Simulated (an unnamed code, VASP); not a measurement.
AlInH4: VASP beside the unnamed code

The input INCAR:

```
PREC = Accurate ; ENCUT = 600
EDIFF = 1E-7 ; ISMEAR = 0
SIGMA = 0.1 ; LREAL = False
LASPH = True ; NELM = 80
ALGO = Normal ; ISIF = 3
LWAVE = False ; LCHARG = False
GGA = PE ; IBRION = 2
NSW = 90 ; EDIFFG = -0.04
```

The input KPOINTS:

```
Automatic mesh
0
Gamma
  4 4 4
```

File POSCAR:

```
AlInH4
1.0
    0.0000000000      3.4127925300      3.4127925300
    3.4127925300      0.0000000000      3.4127925300
    3.4127925300      3.4127925300      0.0000000000
Al In H
1 1 4
Direct
    0.5000000000      0.5000000000      0.5000000000
    0.7500000000      0.7500000000      0.7500000000
    0.3237170300      0.3237170300      0.3237170300
    0.3237170300      0.3237170300      0.0288489100
    0.3237170300      0.0288489100      0.3237170300
    0.0288489100      0.3237170300      0.3237170300
```

Input for the unnamed code:

```yaml
crystal:
  lattice:
    - [0.0, 3.41279253, 3.41279253]
    - [3.41279253, 0.0, 3.41279253]
    - [3.41279253, 3.41279253, 0.0]
  atoms:
    - { symbol: Al, position: [0.5, 0.5, 0.5] }
    - { symbol: In, position: [0.75, 0.75, 0.75] }
    - { symbol: H, position: [0.32371703, 0.32371703, 0.32371703] }
    - { symbol: H, position: [0.32371703, 0.32371703, 0.02884891] }
    - { symbol: H, position: [0.32371703, 0.02884891, 0.32371703] }
    - { symbol: H, position: [0.02884891, 0.32371703, 0.32371703] }
basis:
  ecutwfc: 420
kpoints:
  mp_grid: { grid: [4, 4, 4] }
hamiltonian:
  xc: pbe
scf:
  occupations: { method: gaussian, width: 0.1 }
  lower_state_search: "off"
output:
  forces: true
  stress: true
  eigenvalues: true
relax:
  adjacent_minimum: "off"
  f_tol: 0.04
  max_steps: 70
  cell: { stress_tol: 0.4 }
```

Alike in both runs: task relaxation of cell and atoms; functional PBE; k mesh 4 × 4 × 4; occupations gaussian, width 0.1 eV; no spin polarisation.

|  | VASP | unnamed code |
| --- | --- | --- |
| version | VASP 6.6.1 | unnamed code |
| potentials or method | VASP PAW PBE potentials, release 64 (Al, In_d, H), cutoff 600 eV | scalar-relativistic, plane waves, PAW |
| valence electrons in the cell | 20 | 20 |

|  | VASP | unnamed code | unnamed code less VASP |
| --- | --- | --- | --- |
| gap on the k mesh at the Fermi level, each at its own relaxed structure (eV) | 3.14 | 3.12 | -0.025 |
| relaxed volume (Å³/atom) | 17.84 | 17.45 | -0.393 |
| relaxed cell length with the largest relative difference (Å) | 5.330 | 5.290 | -0.0395 |

Noted on VASP's run: the volume moved by over 15 %.

Run times:

- unnamed code: 6.2 s of wall time on 1 thread of an Intel Xeon 6975P-C (Granite Rapids), started by `dft run input.yaml --threads 1 --pin off --max-ram 2048MiB --backend cpu --events-out ev --progress --plain --runs-dir out`.

Each time is that of a single run on a shared host, so it is rough. The unnamed code's time covers its whole relaxation, of 8 steps. The unnamed code was a development build.
